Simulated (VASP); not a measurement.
# TaN (P6_3/mmc) in VASP: single point with LDA+U

Aim: the single point of TaN with LDA+U.

Everything below comes from runs of VASP 6.6.1. Logs are shortened: lines on timing, memory, paths and dates and some standing lists are left out, and cuts for length are marked.

## (1) The cell of the first run

It takes space group P6_3/mmc (No. 194, hexagonal). Conventional cell: a = 3.048 Å, b = 3.048 Å, c = 4.918 Å, α = 90.00°, β = 90.00°, γ = 120.00°. Within 2.8 Å of Ta (site symmetry -3m) lie 6 N at 2.15 Å and 2 Ta at 2.46 Å. N (site symmetry -6m2) has 6 Ta at 2.15 Å within 2.8 Å.

## (2) Single point, LDA+U, collinear spin

File INCAR:

```
PREC     = Accurate       # precision mode
ENCUT    = 700            # plane-wave cutoff, eV
EDIFF    = 1E-6           # SCF threshold, eV
ISMEAR   = 0              # smearing method
SIGMA    = 0.05           # smearing width, eV
LREAL    = F              # projectors in reciprocal space
LASPH    = T              # aspherical terms in the spheres
NELM     = 200            # most SCF steps
ALGO     = Normal         # electronic algorithm
ISIF     = 2              # what is computed and relaxed
LWAVE    = F              # write WAVECAR
LCHARG   = F              # write CHGCAR
ISPIN    = 2              # spin polarisation
MAGMOM   = 2 2 -2 -2 0 0 0 0 # initial moments
LORBIT   = 11             # projections on sites
LMAXMIX  = 4              # l up to which the mixer works
LDAU     = T              # DFT+U
LDAUTYPE = 1            
LDAUL    = 2 -1           # shell
LDAUU    = 2 0            # U, eV
LDAUJ    = 0.7 0        
LDAUPRINT= 1            
NBANDS   = 50             # bands
GGA_COMPAT= F
```

File KPOINTS:

```
regular mesh
0
Gamma
  7 7 4
```

File POSCAR:

```
TaN
1.0
    3.0480018400      0.0000000000      0.0000000000
   -3.0480018400      5.2792940600      0.0000000000
    0.0000000000      0.0000000000      4.9179997800
Ta N
4 4
Direct
    0.0000000000      0.0000000000      0.0000000000
    0.0000000000      0.0000000000      0.5000000000
    0.0000000000      0.5000000000      0.0000000000
    0.0000000000      0.5000000000      0.5000000000
    0.3333333333      0.3333333334      0.2500000000
    0.6666666667      0.1666666666      0.7500000000
    0.3333333333      0.8333333333      0.2500000000
    0.6666666667      0.6666666666      0.7500000000
```

Potentials or basis: VASP PAW LDA potentials, release 64 (Ta_sv_GW, N).

On the command line:

```sh
$ cat potpaw_LDA.64/Ta_sv_GW/POTCAR potpaw_LDA.64/N/POTCAR > POTCAR
$ mpirun -np 1 vasp_std > vasp.out
```

OUTCAR:

```text
PREC = Accurate
   ENCUT = 700
   EDIFF = 1E-6
   ISMEAR = 0
   LREAL = F
   LASPH = T
   NELM = 200
   ISIF = 2
   ISPIN = 2
   LORBIT = 11

 ion  position               nearest neighbor table
   1  0.000  0.000  0.000-   6 2.15   6 2.15   7 2.15   7 2.15   8 2.15   5 2.15   2 2.46   2 2.46
                             3 3.05   3 3.05   3 3.05   3 3.05
   2  0.000  0.000  0.500-   6 2.15   6 2.15   7 2.15   7 2.15   8 2.15   5 2.15   1 2.46   1 2.46
                             4 3.05   4 3.05   4 3.05   4 3.05
   3  0.000  0.500  0.000-   5 2.15   8 2.15   8 2.15   5 2.15   7 2.15   6 2.15   4 2.46   4 2.46
                             1 3.05   1 3.05   1 3.05   1 3.05
   4  0.000  0.500  0.500-   5 2.15   8 2.15   8 2.15   5 2.15   7 2.15   6 2.15   3 2.46   3 2.46
                             2 3.05   2 3.05   2 3.05   2 3.05
   5  0.333  0.333  0.250-   3 2.15   4 2.15   3 2.15   4 2.15   1 2.15   2 2.15
   6  0.667  0.167  0.750-   1 2.15   2 2.15   1 2.15   2 2.15   3 2.15   4 2.15
   7  0.333  0.833  0.250-   1 2.15   2 2.15   1 2.15   2 2.15   3 2.15   4 2.15
   8  0.667  0.667  0.750-   3 2.15   4 2.15   3 2.15   4 2.15   1 2.15   2 2.15

  LATTYP: Found a simple orthorhombic cell.
 ALAT       =     3.0480018400
 B/A-ratio  =     1.6135160142
 C/A-ratio  =     1.7320508114

  Lattice vectors:

 A1 = (  -3.0480018400,   0.0000000000,   0.0000000000)
 A2 = (   0.0000000000,   0.0000000000,   4.9179997800)
 A3 = (   0.0000000000,   5.2792940600,   0.0000000000)

Analysis of symmetry for initial positions (statically):
=====================================================================
 Subroutine PRICEL returns following result:

  LATTYP: Found a hexagonal cell.
 ALAT       =     3.0480018400
 C/A-ratio  =     1.6135160142
[... 12 lines left out ...]
 Subroutine GETGRP returns: Found  8 space group operations
 (whereof  4 operations were pure point group operations)
 out of a pool of  8 trial point group operations.

The static configuration has the point symmetry C_2h.
 The point group associated with its full space group is D_2h.

Analysis of symmetry for dynamics (positions and initial velocities):
=====================================================================
 Subroutine PRICEL returns following result:

  LATTYP: Found a hexagonal cell.
 ALAT       =     3.0480018400
 C/A-ratio  =     1.6135160142
[... 12 lines left out ...]
 Subroutine GETGRP returns: Found  8 space group operations
 (whereof  4 operations were pure point group operations)
 out of a pool of  8 trial point group operations.

The dynamic configuration has the point symmetry C_2h.
 The point group associated with its full space group is D_2h.

Analysis of structural, dynamic, and magnetic symmetry:
=====================================================================
 Subroutine PRICEL returns following result:

  LATTYP: Found a hexagonal cell.
 ALAT       =     3.0480018400
 C/A-ratio  =     1.6135160142
[... 12 lines left out ...]
 Subroutine GETGRP returns: Found  8 space group operations
 (whereof  4 operations were pure point group operations)
 out of a pool of  8 trial point group operations.

The overall configuration has the point symmetry C_2h.
 The point group associated with its full space group is D_2h.

 Subroutine INISYM returns: Found  8 space group operations
 (whereof  4 operations are pure point group operations),
 and found     2 'primitive' translations

----------------------------------------------------------------------------------------

                                     Primitive cell

  volume of cell :      39.5685

  direct lattice vectors                    reciprocal lattice vectors
     3.048001840  0.000000000  0.000000000     0.328083791  0.189419265  0.000000000
    -1.524000920  2.639647030  0.000000000     0.000000000  0.378838530  0.000000000
     0.000000000  0.000000000  4.917999780     0.000000000  0.000000000  0.203334698

  length of vectors
     3.048001840  3.048001845  4.917999780     0.378838530  0.378838530  0.203334698

  position of ions in fractional coordinates (direct lattice)
     0.000000000  0.000000000  0.000000000
     0.000000000  0.000000000  0.500000000
     0.333333333  0.666666667  0.250000000
[... 79 lines left out ...]
   NELM   =    200;   NELMIN=  2; NELMDL= -5     # of ELM steps
   EDIFF  = 0.1E-05   stopping-criterion for ELM
   LREAL  =      F    real-space projection
   EDIFFG = 0.1E-04   stopping-criterion for IOM
   NSW    =      0    number of steps for IOM
   IBRION =     -1    ionic relax: 0-MD 1-quasi-New 2-CG
   NFREE  =      0    steps in history (QN), initial steepest desc. (CG)
   ISIF   =      2    stress and relaxation
   ISYM   =      2    0-nonsym 1-usesym 2-fastsym
   POTIM  = 0.5000    time-step for ionic-motion
   TEBEG  =    0.0;   TEEND  =   0.0 temperature during run
   PSTRESS=    0.0 pullay stress
   NELECT =      72.0000    total number of electrons
   NUPDOWN=      -1.0000    fix difference up-down
   EMIN   =  10.00;   EMAX   =-10.00  energy-range for DOS
   EFERMI =   0.00;   METHOD = LEGACY
   ISMEAR =     0;   SIGMA  =   0.05  broadening in eV -4-tet -1-fermi 0-gaus
   EFERMI_NEDOS =   21; number of points for ismear=-14 and -15
   IALGO  =     38    algorithm
   IMIX   =      4    mixing-type and parameters
     AMIX     =   0.40;   BMIX     =  1.00
     AMIX_MAG =   1.60;   BMIX_MAG =  1.00
  volume/ion in A,a.u.               =       9.89        66.76
  Fermi-wavevector in a.u.,A,eV,Ry     =   1.586326  2.997722 34.238115  2.516430
  Thomas-Fermi vector in A             =   2.685654
   LORBIT       =     11    0 simple, 1 ext, 2 COOP (PROOUT), +10 PAW based schemes
 LDA+U is selected, type is set to LDAUTYPE =  1
   angular momentum for each species LDAUL =     2   -1
   U (eV)           for each species LDAUU =   2.0  0.0
   J (eV)           for each species LDAUJ =   0.7  0.0
   GGA     = CA    functional components
   LHFCALC =     F    Hartree Fock is set to
   AEXX    =    0.0000 exact exchange contribution
   IVDW    =     0    specifies the selected vdW correction
   LEPSILON=     F    determine dielectric tensor
   LRPA    =     F    only Hartree local field effects (RPA)
 spin polarized calculation
 Gauss-broadening in eV      SIGMA  =   0.05
  energy-cutoff  :      700.00
  volume of cell :       79.14
 maximum number of plane-waves:      3353
 NGX is ok and might be reduce to    28

 number of electron      72.0000001 magnetization      -0.0000000

atom =   1  type =  1  l = 2

 onsite density matrix

spin component  1
[... 116 lines left out ...]
  o =  0.2306  v = -0.9260  0.0000  0.0000 -0.3776 -0.0000  0.0000  0.0000  0.0000  0.0000  0.0000      0.0000  0.0000  0.0000  0.0000  0.0000  0.0000  0.0000  0.0000  0.0000  0.0000
  o =  0.2306  v =  0.0000  0.0000  0.0000  0.0000  0.0000  0.9258 -0.0000 -0.0000  0.3780 -0.0000      0.0000  0.0000  0.0000  0.0000  0.0000  0.0000  0.0000  0.0000  0.0000  0.0000
  o =  0.2325  v =  0.0000  0.4193  0.0031  0.0000  0.9079  0.0000  0.0000  0.0000  0.0000  0.0000      0.0000  0.0000  0.0000  0.0000  0.0000  0.0000  0.0000  0.0000  0.0000  0.0000
  o =  0.2326  v =  0.0000  0.0000  0.0000  0.0000  0.0000 -0.0000 -0.4196 -0.0031 -0.0000 -0.9077      0.0000  0.0000  0.0000  0.0000  0.0000  0.0000  0.0000  0.0000  0.0000  0.0000
  o =  0.2653  v = -0.3776  0.0000 -0.0000  0.9260  0.0000  0.0000  0.0000  0.0000  0.0000  0.0000      0.0000  0.0000  0.0000  0.0000  0.0000  0.0000  0.0000  0.0000  0.0000  0.0000
  o =  0.2654  v =  0.0000  0.0000  0.0000  0.0000  0.0000 -0.3780 -0.0000  0.0000  0.9258  0.0000      0.0000  0.0000  0.0000  0.0000  0.0000  0.0000  0.0000  0.0000  0.0000  0.0000
  o =  0.2678  v =  0.0000  0.9079 -0.0035  0.0000 -0.4192  0.0000  0.0000  0.0000  0.0000  0.0000      0.0000  0.0000  0.0000  0.0000  0.0000  0.0000  0.0000  0.0000  0.0000  0.0000
  o =  0.2679  v =  0.0000  0.0000  0.0000  0.0000  0.0000  0.0000 -0.9077  0.0036 -0.0000  0.4196      0.0000  0.0000  0.0000  0.0000  0.0000  0.0000  0.0000  0.0000  0.0000  0.0000
  o =  0.3666  v =  0.0000  0.0019  1.0000  0.0000 -0.0043  0.0000  0.0000  0.0000  0.0000  0.0000      0.0000  0.0000  0.0000  0.0000  0.0000  0.0000  0.0000  0.0000  0.0000  0.0000
  o =  0.3667  v =  0.0000  0.0000  0.0000  0.0000  0.0000 -0.0000 -0.0019 -1.0000 -0.0000  0.0043      0.0000  0.0000  0.0000  0.0000  0.0000  0.0000  0.0000  0.0000  0.0000  0.0000

 number of electron      72.0000001 magnetization       0.0000000

 Free energy of the ion-electron system (eV)
  ---------------------------------------------------
  ext. energy  EPLUGINS =         0.00000000
  ---------------------------------------------------
  free energy    TOTEN  =       -97.54268288 eV

  energy without entropy =      -97.53605360  energy(sigma->0) =      -97.53936824

 E-fermi :  14.2999     XC(G=0): -14.4032

 val. band max:       14.2847171000   @ k =  -0.4286   0.2857   0.2500
 cond. band min:      14.3252086917   @ k =  -0.4286   0.1429   0.2500
 fundamental gap:      0.0404915917
 Fermi energy:        14.2999025619

 spin component 1

 k-point     1 :       0.0000    0.0000    0.0000
  band No.  band energies     occupation
      1     -54.4589      1.00000
      2     -54.4034      1.00000
      3     -54.1472      1.00000
      4     -54.0975      1.00000
      5     -22.9621      1.00000
      6     -22.7280      1.00000
[... 2441 lines left out ...]
     47      19.6673      0.00000
     48      20.0744      0.00000

 [... further k-points ...]

 [bands above 48 left out]

------------------------ aborting loop because EDIFF is reached ----------------------------------------

  FORCE on cell =-STRESS in cart. coord.  units (eV):
  Direction    XX          YY          ZZ          XY          YZ          ZX
  --------------------------------------------------------------------------------------
  -------------------------------------------------------------------------------------
  Total        8.6127718      9.1159894     52.1034261      0.0000000     -0.0000000      0.0000000
  in kB      174.3708721    184.5588226   1054.8659666      0.0000000     -0.0000000      0.0000000
  external PRESSURE =     471.2652204 kB  Pullay stress =       0.0000000 kB

 VOLUME and BASIS-vectors are now :
 -----------------------------------------------------------------------------
  energy-cutoff  :      700.00
  volume of cell :       79.14
      direct lattice vectors                 reciprocal lattice vectors
     3.048001840  0.000000000  0.000000000     0.328083791  0.189419265  0.000000000
    -3.048001840  5.279294060  0.000000000     0.000000000  0.189419265  0.000000000
     0.000000000  0.000000000  4.917999780     0.000000000  0.000000000  0.203334698

 POSITION                                       TOTAL-FORCE (eV/Angst)
 -----------------------------------------------------------------------------------
      0.00000      0.00000      0.00000        -0.000000      0.000000     -0.000000
      0.00000      0.00000      2.45900         0.000000      0.000000     -0.000000
     -1.52400      2.63965      0.00000         0.000000      0.000000     -0.000000
     -1.52400      2.63965      2.45900        -0.000000      0.000000     -0.000000
     -0.00000      1.75976      1.22950         0.000000     -0.024500      0.000000
      1.52400      0.87988      3.68850        -0.000000      0.024500      0.000000
     -1.52400      4.39941      1.22950         0.000000     -0.024500     -0.000000
      0.00000      3.51953      3.68850        -0.000000      0.024500     -0.000000
 -----------------------------------------------------------------------------------
    total drift:                               -0.000000      0.000000     -0.000000

  FREE ENERGIE OF THE ION-ELECTRON SYSTEM (eV)
  ---------------------------------------------------
  free  energy   TOTEN  =       -97.5426828809 eV

  energy  without entropy=      -97.5360536003  energy(sigma->0) =      -97.53936824

 total charge

# of ion       s       p       d       f       tot
--------------------------------------------------
    1        3.204   6.063   2.669   0.168  12.105
    2        3.204   6.063   2.669   0.168  12.105
    3        3.204   6.063   2.669   0.168  12.105
    4        3.204   6.063   2.669   0.168  12.105
    5        1.222   2.557   0.000   0.000   3.779
    6        1.222   2.557   0.000   0.000   3.779
    7        1.222   2.557   0.000   0.000   3.779
    8        1.222   2.557   0.000   0.000   3.779
--------------------------------------------------
tot         17.705  34.477  10.678   0.673  63.534

 magnetization (x)

# of ion       s       p       d       f       tot
--------------------------------------------------
    1        0.000   0.000   0.000   0.000   0.000
    2        0.000   0.000   0.000   0.000   0.000
    3       -0.000  -0.000  -0.000  -0.000  -0.000
    4       -0.000  -0.000  -0.000  -0.000  -0.000
    5       -0.000  -0.000   0.000   0.000  -0.000
    6        0.000   0.000   0.000   0.000   0.000
    7        0.000   0.000   0.000   0.000   0.000
    8       -0.000  -0.000   0.000   0.000  -0.000
--------------------------------------------------
tot          0.000   0.000   0.000   0.000   0.000
```

Wall time 6.9 min (1 thread of Intel Xeon 6975P-C (Granite Rapids), shared host); peak memory 0.49 GiB.

What came out:

```yaml
Free_energy: -97.5427 eV
Pressure: 47.1 GPa
Largest_force: 0.025 eV/Å
Band_gap_on_the_k_mesh: zero (filled and empty bands overlap)
Net_moment: 0.00 μB per cell
Valence_electrons_inside_the_program's_atomic_spheres: Ta 12.11; N 3.78
```

Forces on the atoms (eV/Å):
```
Ta   0.000  0.000  0.000
Ta   0.000  0.000  0.000
Ta   0.000  0.000  0.000
Ta   0.000  0.000  0.000
N    0.000 -0.025  0.000
N    0.000  0.025  0.000
N    0.000 -0.025  0.000
N    0.000  0.025  0.000
```

Stress tensor (GPa, compression positive):
```
 17.44   0.00   0.00
  0.00  18.46   0.00
  0.00   0.00 105.49
```

Eigenvalues of the final occupation matrices:
| site | spin | trace | eigenvalues |
| --- | --- | --- | --- |
| site 1 d | 1 | 1.36 | 0.23 0.23 0.27 0.27 0.37 |
| site 1 d | 2 | 1.36 | 0.23 0.23 0.27 0.27 0.37 |
| site 2 d | 1 | 1.36 | 0.23 0.23 0.27 0.27 0.37 |
| site 2 d | 2 | 1.36 | 0.23 0.23 0.27 0.27 0.37 |
| site 3 d | 1 | 1.36 | 0.23 0.23 0.27 0.27 0.37 |
| site 3 d | 2 | 1.36 | 0.23 0.23 0.27 0.27 0.37 |
| site 4 d | 1 | 1.36 | 0.23 0.23 0.27 0.27 0.37 |
| site 4 d | 2 | 1.36 | 0.23 0.23 0.27 0.27 0.37 |

Caveat: the stress differs along the axes, from 17 to 105 GPa; spin-orbit coupling is left out, which moves the levels of the heavy elements.

The gap in the log of VASP goes by the Fermi energy; the results here count the filled bands.